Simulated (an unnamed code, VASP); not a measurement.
## FeO: VASP beside the unnamed code

```
Fe O
1.0
     1.50863    0.87101    2.50267
    -1.50863    0.87101    2.50267
     0.00000   -1.74201    2.50267
Fe O
1 1
Cartesian
  0.0000 0.0000 0.0000
  0.0000 0.0000 3.7540
```

Alike in both runs: task single point; functional PBE; k mesh 11 × 11 × 11; occupations fermi-dirac, width 0.05 eV; collinear spin.

```csv
,VASP,unnamed code
version,VASP 6.6.1,unnamed code
potentials or method,"VASP PAW PBE potentials, release 64 (Fe_sv, O_h)",unnamed-code PAW
plane-wave cutoff (eV),1340,420
valence electrons in the cell,22,22
```

```csv
,VASP,unnamed code,unnamed code less VASP
gap on the k mesh at the Fermi level (eV),none,none,-
pressure (GPa),1.9,2.6,+0.73
"traceless stress, the component that is largest in VASP (GPa)",-0.60,-0.60,+0.009
net moment per atom (μB),2.00,2.00,0.000
size of the moment on the site where the two differ most (μB),0.23,0.32,+0.089
```

Site moments also hang on the region over which each program counts them. A gap of «none» marks a metal or a gap that the smearing closes.

How long it took:

- unnamed code: 5.2 s of wall time on 2 threads of an AMD EPYC 7R43 (Zen 3), started by `dft run input.yaml --threads 2 --pin off --max-ram 5632MiB --backend cpu --events-out ev --progress --plain --runs-dir out`.

Each time is that of a single run on a shared host, so it is rough. A run may also have computed things that aren't shown. The unnamed code was a development build. These times show the scale of the cost.
